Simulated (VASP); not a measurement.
A run of VASP 6.6.1 is set up as follows.

The input INCAR:

```
ALGO = Fast
EDIFF = 1E-7
ENCUT = 520
GGA = PE
ISIF = 2
ISMEAR = 0
LASPH = T
LCHARG = F
LREAL = F
LWAVE = F
NBANDS = 54
NELM = 100
PREC = Accurate
SIGMA = 0.1
```

Contents of KPOINTS:

```
k-points
0
Gamma
  18 18 3
```

POSCAR

```
Cu
1.0
    2.5669756386      0.0000000000      0.0000000000
   -1.2834878193      2.2230661139      0.0000000000
    0.0000000000      0.0000000000     16.7715450595
Cu
8
Direct
    0.0000000000      0.0000000000      0.0000000000
    0.3333333333      0.6666666667      0.1253337422
    0.0000000000      0.0000000000      0.2502649318
    0.6666666667      0.3333333333      0.3749062083
    0.3333333333      0.6666666667      0.5000000000
    0.6666666667      0.3333333333      0.6250937917
    0.0000000000      0.0000000000      0.7497350682
    0.3333333333      0.6666666667      0.8746662578
```

Potentials or basis: VASP PAW PBE potentials, release 64 (Cu).

Launch:

```console
$ cat potpaw_PBE.64/Cu/POTCAR > POTCAR
$ mpirun -np 1 vasp_std > vasp.out
```

(1) What does it give for the band gap on the k mesh?

(2) Estimate the pressure.

## Answers

(1) zero (bands 44 and 45 overlap by 5.17 eV).

(2) 0.5 GPa.

The PBE single point behind this (8 atoms in its input) needed 4.2 min (wall time) on one MPI rank of Intel Xeon 6975P-C (Granite Rapids). The host was shared, so the time is rough.
